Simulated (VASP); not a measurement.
Input of a VASP 6.6.1 run:

File INCAR:

```
PREC = Accurate
ENCUT = 520
EDIFF = 1E-6
ISMEAR = -1
SIGMA = 0.01
LREAL = Auto
LASPH = T
NELM = 200
ALGO = Normal
ISIF = 2
LWAVE = F
LCHARG = T
ISPIN = 2
MAGMOM = 0 0 0 0 0 0 0 0 0 0 0 0 0 0 0 0 0.01 0.06 0 0 0 0.12 0 0 0.06 0.01 0 0 0.01 0.07 0 0 0.6
LORBIT = 11
NUPDOWN = 1.0
LMAXMIX = 4
GGA = PE
LELF = T
LVHAR = T
NBANDS = 95
NELECT = 137.0
GGA_COMPAT = F
```

KPOINTS

```
Automatic mesh
0
Gamma
  1 1 1
```

Contents of POSCAR:

```
Al16NiN16
1.0
    6.2595139100      0.0000000600      0.0000000000
   -3.1297570100      5.4208980300      0.0000000000
    0.0000000000      0.0000000000     10.0348065900
Al N Ni
16 16 1
Direct
    0.3494178689      0.1711391681      0.2619391790
    0.1660645617      0.3315699687      0.5016991563
    0.3300675119      0.1648518336      0.7483293208
    0.1628606606      0.3383385889      0.9881241767
    0.3361801283      0.6627805873      0.2518710229
    0.1679631585      0.8302864147      0.5020586052
    0.3338596020      0.6644825193      0.7426780908
    0.1717698324      0.8234130148      0.9863220493
    0.8263470025      0.1733417499      0.2590176479
    0.6656918509      0.3320945995      0.5067814665
    0.8302035083      0.1671824383      0.7467022840
    0.6627103464      0.3338551934      0.9993131318
    0.8281952246      0.6492496134      0.2616727065
    0.6671233434      0.8323556236      0.5014719472
    0.8321366327      0.6665347568      0.7478063411
    0.6610531826      0.8344704024      0.9879102214
    0.3341516584      0.1647201211      0.4489844383
    0.1660814262      0.3350186593      0.1938067249
    0.3282893847      0.1637638220      0.9439661756
    0.1638098809      0.3305177445      0.6931047388
    0.3349300751      0.6638127041      0.4439523532
    0.1758814776      0.8220080815      0.1946754013
    0.3356043917      0.6633020876      0.9337293067
    0.1661348194      0.8314096604      0.6944721792
    0.8316216150      0.1670516481      0.4475314955
    0.6661271469      0.3323980547      0.1941334875
    0.8265960017      0.1706506828      0.9374701860
    0.6628067546      0.3335093098      0.6960305550
    0.8335853046      0.6636370819      0.4489213578
    0.6667622328      0.8334386544      0.1945935861
    0.8322432630      0.6665978460      0.9420547287
    0.6675911141      0.8340071949      0.6927126036
    0.0093453393     -0.0073519185      0.1339769718
```

Potentials or basis: VASP PAW PBE potentials, release 64 (Al, N, Ni).

Launch:

```sh
$ cat potpaw_PBE.64/Al/POTCAR potpaw_PBE.64/N/POTCAR potpaw_PBE.64/Ni/POTCAR > POTCAR
$ mpirun -np 1 vasp_gam > vasp.out
```

(1) Estimate the largest force.

Answers

(1) 0.034 eV/Å.

Caveat: the k points lie up to 1.16 Å⁻¹ apart, too coarse for converged energies, forces and pressures; the cell carries a net charge on a neutralising background, which shifts energy and pressure; the total moment is fixed, so each spin has its own Fermi level and the state may be an excited one.

Timing: the PBE single point behind this (33 atoms in its input) took 6.3 min (wall time) on one MPI rank of Intel Xeon 8259CL. The host was shared, so the time is rough.
